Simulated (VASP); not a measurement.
Set up this calculation in VASP 6.6.1, as the native input.

- Task: single point
- Functional: r2SCAN
- Potentials or basis: VASP PAW PBE potentials, release 64 (Mn_sv, O)
- Cutoff: 770 eV
- k mesh: 11 × 11 × 6
- Occupations: fermi-dirac, width 0.05 eV
- Spin: collinear spin, ferromagnetic start
- Starting moments: [4.0, 0.0, 0.0] μB
- Dipole correction: no
- Further INCAR settings: ALGO = Normal; EDIFF = 1e-06; NBANDS = 24

The system is MnO2.

```
CELL_PARAMETERS angstrom
2.87550 0.00000 0.00000
-1.43775 2.49025 0.00000
0.00000 0.00000 4.63185
ATOMIC_POSITIONS crystal
Mn 0.00000 0.00000 0.50000
O 0.33333 0.66667 0.70629
O 0.66667 0.33333 0.29371
```

One way to write it, as run:

POSCAR

```
MnO2
1.0
    2.8754964680      0.0000000000      0.0000000000
   -1.4377482340      2.4902529899      0.0000000000
    0.0000000000      0.0000000000      4.6318476229
Mn O
1 2
Direct
    0.0000000000      0.0000000000      0.5000000000
    0.3333333333      0.6666666667      0.7062925700
    0.6666666667      0.3333333333      0.2937074300
```

INCAR.step1

```
PREC = Accurate ; ENCUT = 770
ISMEAR = -1 ; SIGMA = 0.05
LREAL = False ; LASPH = True
NELM = 200 ; ISPIN = 2
MAGMOM = 4 0 0 ; LMAXMIX = 4
NBANDS = 24 ; GGA = PE
ALGO = Normal ; EDIFF = 1E-5
LWAVE = True ; LCHARG = False
GGA_COMPAT = False
```

INCAR.step2

```
PREC = Accurate ; ENCUT = 770
EDIFF = 1E-6 ; ISMEAR = -1
SIGMA = 0.05 ; LREAL = False
LASPH = True ; NELM = 200
ALGO = Normal ; ISIF = 2
LWAVE = False ; LCHARG = True
ISPIN = 2 ; MAGMOM = 4 0 0
LORBIT = 11 ; LMAXMIX = 4
METAGGA = R2SCAN ; LMIXTAU = True
LELF = True ; LVHAR = True
NBANDS = 24 ; ISTART = 1
GGA_COMPAT = False
```

KPOINTS

```
Automatic mesh
0
Gamma
  11 11 6
```

Potentials or basis: VASP PAW PBE potentials, release 64 (Mn_sv, O).

Command:

```bash
$ cat potpaw_PBE.64/Mn_sv/POTCAR potpaw_PBE.64/O/POTCAR > POTCAR
$ cp INCAR.step1 INCAR
$ mpirun -np 1 vasp_std > vasp.out
$ cp INCAR.step2 INCAR
$ mpirun -np 1 vasp_std > vasp.out
```

It gave:

```
Pressure                                              : -4.6 GPa
Largest force                                         : 0.371 eV/Å
Band gap on the k mesh                                : 1.99 eV (least direct gap 2.09 eV)
Net moment                                            : 3.00 μB per cell
Site moments                                          : Mn +2.85; O -0.00 μB
Valence electrons inside the program's atomic spheres : Mn 12.72; O 5.02
```

Caveat: the cell stands under tension; the PAW data sets were made with another functional, which shifts forces and pressure a little; a cell with one magnetic atom can't hold antiferromagnetic order, which such compounds often take.

Wall time 6 min on 1 thread of Intel(R) Xeon(R) 6975P-C (Granite Rapids) (shared host), peak memory 0.33 GiB.
